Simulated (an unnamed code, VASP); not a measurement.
**Two plane-wave programs on ZnGe2N2**

INCAR

```
SYSTEM = ZnGe2N2
PREC = Accurate
ENCUT = 600
EDIFF = 1E-6
ISMEAR = 0
SIGMA = 0.1
LREAL = .FALSE.
LASPH = .TRUE.
NELM = 80
ALGO = Normal
ISIF = 3
LWAVE = .FALSE.
LCHARG = .FALSE.
GGA = PE
IBRION = 2
NSW = 90
EDIFFG = -0.04
```

Contents of KPOINTS:

```
regular mesh
0
G
  6 6 4
  0 0 0
```

Contents of POSCAR:

```
ZnGe2N2
1.0
    4.9383803800      0.0000000000      0.0000000000
   -2.4691901900      4.2767628700      0.0000000000
    0.0000000000      0.0000000000      4.2724389100
Zn Ge N
1 2 2
Direct
    0.3333333300      0.6666666700      0.5000000000
    0.0000000000      0.0000000000      0.0000000000
    0.0000000000      0.0000000000      0.5000000000
    0.6666666700      0.3333333300      0.5000000000
    0.3333333300      0.6666666700      0.0000000000
```

Input for the unnamed code:

```yaml
crystal:
  lattice:
    - [4.93838038, 0.0, 0.0]
    - [-2.46919019, 4.27676287, 0.0]
    - [0.0, 0.0, 4.27243891]
  atoms:
    - { symbol: Zn, position: [0.33333333, 0.66666667, 0.5] }
    - { symbol: Ge, position: [0.0, 0.0, 0.0] }
    - { symbol: Ge, position: [0.0, 0.0, 0.5] }
    - { symbol: "N", position: [0.66666667, 0.33333333, 0.5] }
    - { symbol: "N", position: [0.33333333, 0.66666667, 0.0] }
basis:
  ecutwfc: 420
kpoints:
  mp_grid: { grid: [6, 6, 4] }
hamiltonian:
  xc: pbe
scf:
  occupations: { method: gaussian, width: 0.1 }
  lower_state_search: "off"
output:
  forces: true
  stress: true
  eigenvalues: true
relax:
  adjacent_minimum: "off"
  f_tol: 0.04
  max_steps: 70
  cell: { stress_tol: 0.4 }
```

Alike in both runs: task relaxation of cell and atoms; functional PBE; k mesh 6 × 6 × 4; occupations gaussian, width 0.1 eV; no spin polarisation.

|  | VASP | unnamed code |
| --- | --- | --- |
| version | VASP 6.6.1 | unnamed code |
| potentials or method | VASP PAW PBE potentials, release 64 (Zn, Ge_d, N), cutoff 600 eV | scalar-relativistic, plane waves, PAW |
| valence electrons in the cell | 50 | 50 |

The unnamed code gave:

- gap on the k mesh at the Fermi level, each at its own relaxed structure (eV): none
- relaxed volume (Å³/atom): 13.96
- relaxed length of the cell vector where the two differ most in proportion (Å): 5.084

Q: What did VASP give for the same quantities?

A: gap on the k mesh at the Fermi level, each at its own relaxed structure (eV): none; relaxed volume (Å³/atom): 13.98; relaxed length of the cell vector where the two differ most in proportion (Å): 5.094.

A gap of «none» marks a metal or a gap that the smearing closes.

The k mesh is coarse, so the values compare programs but aren't converged. Noted on VASP's run: the volume moved by over 15 %.

Cost of the runs:

- unnamed code: 44 s of wall time on 1 thread of an Intel Xeon Platinum 8488C (Sapphire Rapids), started by `dft run input.yaml --threads 1 --pin off --max-ram 2560MiB --backend cpu --events-out ev --progress --plain --runs-dir out`.

Each time is that of a single run on a host shared with other jobs, which can slow it. The unnamed code's time covers its whole relaxation, of 11 steps. The unnamed code was a development build. These times show the scale of the cost.
